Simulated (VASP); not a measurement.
# La6N (P1) in VASP: single point with PBE

Aim: the single point of La6N with PBE.

Everything below comes from runs of VASP 6.6.1. Logs are shortened: lines on timing, memory, paths and dates and some standing lists are left out, and cuts for length are marked.

### Step 1. The cell of the first run

The typed cell holds 7 atoms: a = 3.798 Å, b = 3.805 Å, c = 15.413 Å, α = 90.11°, β = 89.91°, γ = 90.16°.

### Step 2. Single point, PBE

INCAR

```
SYSTEM = La6N
PREC = Accurate ; ENCUT = 520
EDIFF = 1E-6 ; ISMEAR = 0
SIGMA = 0.2 ; LREAL = .False.
LASPH = .True. ; NELM = 60
ALGO = Normal ; ISIF = 2
LWAVE = .False. ; LCHARG = .True.
GGA = PE ; LELF = .True.
LVHAR = .True. ; NBANDS = 44
```

KPOINTS

```
regular mesh
0
Gamma
  6 6 2
  0 0 0
```

POSCAR

```
La6N
1.0
    3.7978714093     -0.0051224260      0.0030592120
   -0.0051679570      3.8050556221     -0.0036130267
    0.0130424999     -0.0153473773     15.4131010985
La N
6 1
Direct
    0.5008686194      0.4983776617      0.8439679062
    0.4999575403      0.4991779856      0.1559404383
    0.0003917792     -0.0008260654     -0.0000887623
    0.0007261348      0.0022971037      0.6639001620
   -0.0008506592      0.0011737628      0.3360473649
    0.4990684637      0.5015703522      0.5002505521
    0.4998381219      0.4982291995     -0.0000176610
```

Potentials or basis: VASP PAW PBE potentials, release 64 (La, N).

Started as:

```sh
$ cat potpaw_PBE.64/La/POTCAR potpaw_PBE.64/N/POTCAR > POTCAR
$ mpirun -np 1 vasp_std > vasp.out
```

OUTCAR:

```text
SYSTEM = La6N
   PREC = Accurate
   ENCUT = 520
   EDIFF = 1E-6
   ISMEAR = 0
   LREAL = .False.
   LASPH = .True.
   NELM = 60
   ISIF = 2
   GGA = PE

 ion  position               nearest neighbor table
   1  0.501  0.498  0.844-   7 2.40   3 3.60   3 3.60   3 3.61   3 3.61
   2  0.500  0.499  0.156-   7 2.40   3 3.60   3 3.61   3 3.61   3 3.61
   3  0.000  0.999  1.000-   7 2.68   7 2.69   7 2.69   7 2.69   2 3.60   1 3.60   1 3.60   2 3.61
                             2 3.61   1 3.61   1 3.61   2 3.61
   4  0.001  0.002  0.664-   6 3.68   6 3.68
   5  0.999  0.001  0.336-
   6  0.499  0.502  0.500-   4 3.68   4 3.68
   7  0.500  0.498  1.000-   2 2.40   1 2.40   3 2.68   3 2.69   3 2.69   3 2.69

  LATTYP: Found a triclinic cell.
 ALAT       =     5.3688073237
 B/A-ratio  =     0.7073966091
 C/A-ratio  =     3.1992557906
 COS(alpha) =     0.0002836828
 COS(beta)  =     0.3129764920
 COS(gamma) =     0.7054775665

  Lattice vectors:

 A1 = (  -3.7927034523,  -3.7999331961,   0.0005538147)
 A2 = (  -3.7978714093,   0.0051224260,  -0.0030592120)
 A3 = (  -0.0027065859,  -7.5947638669, -15.4058750451)

Analysis of symmetry for initial positions (statically):
=====================================================================
 Subroutine PRICEL returns:
 Original cell was already a primitive cell.

 Routine SETGRP: Setting up the symmetry group for a
 triclinic supercell.

 Subroutine GETGRP returns: Found  1 space group operations
 (whereof  1 operations were pure point group operations)
 out of a pool of  2 trial point group operations.

The static configuration has the point symmetry C_1 .

Analysis of symmetry for dynamics (positions and initial velocities):
=====================================================================
 Subroutine PRICEL returns:
 Original cell was already a primitive cell.

 Routine SETGRP: Setting up the symmetry group for a
 triclinic supercell.

 Subroutine GETGRP returns: Found  1 space group operations
 (whereof  1 operations were pure point group operations)
 out of a pool of  2 trial point group operations.

The dynamic configuration has the point symmetry C_1 .

 Subroutine INISYM returns: Found  1 space group operations
 (whereof  1 operations are pure point group operations),
 and found     1 'primitive' translations

----------------------------------------------------------------------------------------

                                     Primitive cell

  volume of cell :     222.7357

  direct lattice vectors                    reciprocal lattice vectors
     3.797871409 -0.005122426  0.003059212     0.263306048  0.000357406 -0.000222453
    -0.005167957  3.805055622 -0.003613027     0.000354256  0.262808977  0.000261389
     0.013042500 -0.015347377 15.413101099    -0.000052178  0.000061535  0.064879976

  length of vectors
     3.797876096  3.805060847 15.413114258     0.263306384  0.262809346  0.064880026

  position of ions in fractional coordinates (direct lattice)
     0.500868619  0.498377662  0.843967906
     0.499957540  0.499177986  0.155940438
     0.000391779  0.999173935  0.999911238
     0.000726135  0.002297104  0.663900162
     0.999149341  0.001173763  0.336047365
     0.499068464  0.501570352  0.500250552
     0.499838122  0.498229200  0.999982339

  ion indices of the primitive-cell ions
   primitive index   ion index
                 1           1
                 2           2
                 3           3
                 4           4
                 5           5
                 6           6
                 7           7

----------------------------------------------------------------------------------------

 KPOINTS: regular mesh

Automatic generation of k-mesh.
 Grid dimensions read from file:
 generate k-points for:    6    6    2

 Generating k-lattice:

  Cartesian coordinates                     Fractional coordinates (reciprocal lattice)
     0.043884341  0.000059568 -0.000037075     0.166666667 -0.000000000  0.000000000
     0.000059043  0.043801496  0.000043565     0.000000000  0.166666667 -0.000000000
    -0.000026089  0.000030767  0.032439988     0.000000000  0.000000000  0.500000000

  Length of vectors
     0.043884397  0.043801558  0.032440013

  Shift w.r.t. Gamma in fractional coordinates (k-lattice)
     0.000000000  0.000000000  0.000000000

 Subroutine IBZKPT returns following result:
 ===========================================

 Found     40 irreducible k-points:

 Following reciprocal coordinates:
            Coordinates               Weight
  0.000000  0.000000  0.000000      1.000000
  0.166667 -0.000000 -0.000000      2.000000
  0.333333 -0.000000 -0.000000      2.000000
  0.500000 -0.000000  0.000000      1.000000
 -0.000000  0.166667  0.000000      2.000000
  0.166667  0.166667 -0.000000      2.000000
[... 16 lines left out ...]
  0.333333 -0.000000  0.500000      2.000000
  0.500000 -0.000000  0.500000      1.000000
 [... further k-points ...]
   k-points           NKPTS =     40   k-points in BZ     NKDIM =     40   number of bands    NBANDS=     44
   number of dos      NEDOS =    301   number of ions     NIONS =      7
   total plane-waves  NPLWV =  94080
   dimension x,y,z NGX =    28 NGY =   28 NGZ =  120
   dimension x,y,z NGXF=    56 NGYF=   56 NGZF=  240
   ions per type =               6   1
   NGX,Y,Z   is equivalent  to a cutoff of  12.26, 12.23, 12.94 a.u.
   NGXF,Y,Z  is equivalent  to a cutoff of  24.51, 24.47, 25.89 a.u.
 SYSTEM =  La6N
   PREC   = accura    normal or accurate (medium, high low for compatibility)
   ISTART =      0    job   : 0-new  1-cont  2-samecut
   ICHARG =      2    charge: 1-file 2-atom 10-const
   ISPIN  =      1    spin polarized calculation?
   LNONCOLLINEAR =      F non collinear calculations
   LSORBIT =      F    spin-orbit coupling
   LASPH  =      T    aspherical Exc in radial PAW
   ENCUT  =  520.0 eV  38.22 Ry    6.18 a.u.   7.06  7.07 28.66*2*pi/ulx,y,z
   NELM   =     60;   NELMIN=  2; NELMDL= -5     # of ELM steps
   EDIFF  = 0.1E-05   stopping-criterion for ELM
   LREAL  =      F    real-space projection
   EDIFFG = 0.1E-04   stopping-criterion for IOM
   NSW    =      0    number of steps for IOM
   IBRION =     -1    ionic relax: 0-MD 1-quasi-New 2-CG
   NFREE  =      0    steps in history (QN), initial steepest desc. (CG)
   ISIF   =      2    stress and relaxation
   ISYM   =      2    0-nonsym 1-usesym 2-fastsym
   POTIM  = 0.5000    time-step for ionic-motion
   TEBEG  =    0.0;   TEEND  =   0.0 temperature during run
   PSTRESS=    0.0 pullay stress
   NELECT =      71.0000    total number of electrons
   NUPDOWN=      -1.0000    fix difference up-down
   EMIN   =  10.00;   EMAX   =-10.00  energy-range for DOS
   EFERMI =   0.00;   METHOD = LEGACY
   ISMEAR =     0;   SIGMA  =   0.20  broadening in eV -4-tet -1-fermi 0-gaus
   EFERMI_NEDOS =   21; number of points for ismear=-14 and -15
   IALGO  =     38    algorithm
   IMIX   =      4    mixing-type and parameters
     AMIX     =   0.40;   BMIX     =  1.00
     AMIX_MAG =   1.60;   BMIX_MAG =  1.00
  volume/ion in A,a.u.               =      31.82       214.73
  Fermi-wavevector in a.u.,A,eV,Ry     =   1.118316  2.113310 17.015849  1.250630
  Thomas-Fermi vector in A             =   2.254946
   LORBIT       =      0    0 simple, 1 ext, 2 COOP (PROOUT), +10 PAW based schemes
   GGA     = PE    functional components
   LHFCALC =     F    Hartree Fock is set to
   AEXX    =    0.0000 exact exchange contribution
   IVDW    =     0    specifies the selected vdW correction
   LEPSILON=     F    determine dielectric tensor
   LRPA    =     F    only Hartree local field effects (RPA)
 non-spin polarized calculation
 Gauss-broadening in eV      SIGMA  =   0.20
  energy-cutoff  :      520.00
  volume of cell :      222.74
 maximum number of plane-waves:      6028
   NGX = 15   NGY = 15   NGZ = 57

 number of electron      71.0000008 magnetization

 Free energy of the ion-electron system (eV)
  ---------------------------------------------------
  ext. energy  EPLUGINS =         0.00000000
  ---------------------------------------------------
  free energy    TOTEN  =       -40.35011258 eV

  energy without entropy =      -40.16922756  energy(sigma->0) =      -40.25967007

 E-fermi :   8.0569     XC(G=0):  -9.7335

 val. band max:        8.0549349113   @ k =  -0.1667   0.1667   0.5000
 cond. band min:       8.0929184872   @ k =   0.1667   0.1667   0.5000
 fundamental gap:      0.0379835759
 Fermi energy:         8.0569164453

 k-point     1 :       0.0000    0.0000    0.0000
  band No.  band energies     occupation
      1     -24.8005      2.00000
      2     -24.7533      2.00000
      3     -24.5207      2.00000
      4     -24.4875      2.00000
      5     -24.4078      2.00000
      6     -24.1541      2.00000
[... 36 lines left out ...]
     43       9.6888      0.00000
     44       9.7553      0.00000

 k-point     2 :       0.1667   -0.0000   -0.0000
  band No.  band energies     occupation
      1     -24.7754      2.00000
      2     -24.7377      2.00000
      3     -24.5078      2.00000
      4     -24.4659      2.00000
      5     -24.3945      2.00000
      6     -24.1557      2.00000
[... 36 lines left out ...]
     43       9.5970      0.00000
     44       9.6115      0.00000

 k-point     3 :       0.3333   -0.0000   -0.0000
  band No.  band energies     occupation
      1     -24.7216      2.00000
      2     -24.7059      2.00000
      3     -24.4989      2.00000
      4     -24.4012      2.00000
      5     -24.3679      2.00000
      6     -24.1662      2.00000
[... 36 lines left out ...]
     43       9.3532      0.00000
     44       9.4926      0.00000

 k-point     4 :       0.5000   -0.0000    0.0000
  band No.  band energies     occupation
      1     -24.6932      2.00000
      2     -24.6883      2.00000
      3     -24.4990      2.00000
      4     -24.3598      2.00000
      5     -24.3545      2.00000
      6     -24.1787      2.00000
[... 882 lines left out ...]
     43       9.5399      0.00000
     44       9.6260      0.00000

 k-point    23 :       0.3333   -0.0000    0.5000
  band No.  band energies     occupation
      1     -24.7215      2.00000
      2     -24.7060      2.00000
      3     -24.4989      2.00000
      4     -24.4013      2.00000
      5     -24.3678      2.00000
      6     -24.1662      2.00000
[... 36 lines left out ...]
     43       9.3840      0.00000
     44       9.4202      0.00000

 k-point    24 :       0.5000   -0.0000    0.5000
  band No.  band energies     occupation
      1     -24.6932      2.00000
      2     -24.6883      2.00000
      3     -24.4990      2.00000
      4     -24.3598      2.00000
      5     -24.3546      2.00000
      6     -24.1787      2.00000
[... 36 lines left out ...]
     43       9.4452      0.00000
     44       9.5035      0.00000

 [... further k-points ...]
[... 5 lines left out ...]
  --------------------------------------------------------------------------------------
  -------------------------------------------------------------------------------------
  Total        0.2975645      0.1327642      0.1530327      0.0619929      0.0618619     -0.0549670
  in kB        2.1404342      0.9549964      1.1007918      0.4459258      0.4449838     -0.3953873
  external PRESSURE =       1.3987408 kB  Pullay stress =       0.0000000 kB

 VOLUME and BASIS-vectors are now :
 -----------------------------------------------------------------------------
  energy-cutoff  :      520.00
  volume of cell :      222.74
      direct lattice vectors                 reciprocal lattice vectors
     3.797871409 -0.005122426  0.003059212     0.263306048  0.000357406 -0.000222453
    -0.005167957  3.805055622 -0.003613027     0.000354256  0.262808977  0.000261389
     0.013042500 -0.015347377 15.413101099    -0.000052178  0.000061535  0.064879976

 POSITION                                       TOTAL-FORCE (eV/Angst)
 -----------------------------------------------------------------------------------
      1.91067      1.88084     13.00789        -0.001425      0.005796      0.012261
      1.89823      1.89445      2.40325        -0.004888      0.005457     -0.009559
      0.00937      3.78656     15.40812        -0.003347     -0.007966      0.002883
      0.01140     -0.00145     10.23275        -0.005013     -0.007699      0.002951
      3.79902     -0.00581      5.18258         0.002336     -0.001863      0.003864
      1.89933      1.89827      7.71013         0.005361     -0.001584     -0.010316
      1.90879      1.87788     15.41256         0.006976      0.007858     -0.002084
 -----------------------------------------------------------------------------------
    total drift:                                0.000205     -0.000388     -0.000010

  FREE ENERGIE OF THE ION-ELECTRON SYSTEM (eV)
  ---------------------------------------------------
  free  energy   TOTEN  =       -40.3501125765 eV

  energy  without entropy=      -40.1692275631  energy(sigma->0) =      -40.25967007
```

Wall time 22 min (1 thread of Intel Xeon 8259CL, shared host); peak memory 0.5 GiB.

Results:

```yaml
Free_energy: -40.3501 eV
Pressure: 0.1 GPa
Largest_force: 0.014 eV/Å
Band_gap_on_the_k_mesh: zero (an odd number of electrons rules out a gap without spin polarisation)
```

Forces on the atoms (eV/Å):
```
La  -0.001  0.006  0.012
La  -0.005  0.005 -0.010
La  -0.003 -0.008  0.003
La  -0.005 -0.008  0.003
La   0.002 -0.002  0.004
La   0.005 -0.002 -0.010
N    0.007  0.008 -0.002
```

Caveat: spin-orbit coupling is left out, which moves the levels of the heavy elements.

The gap in the log of VASP goes by the Fermi energy; the results here count the filled bands.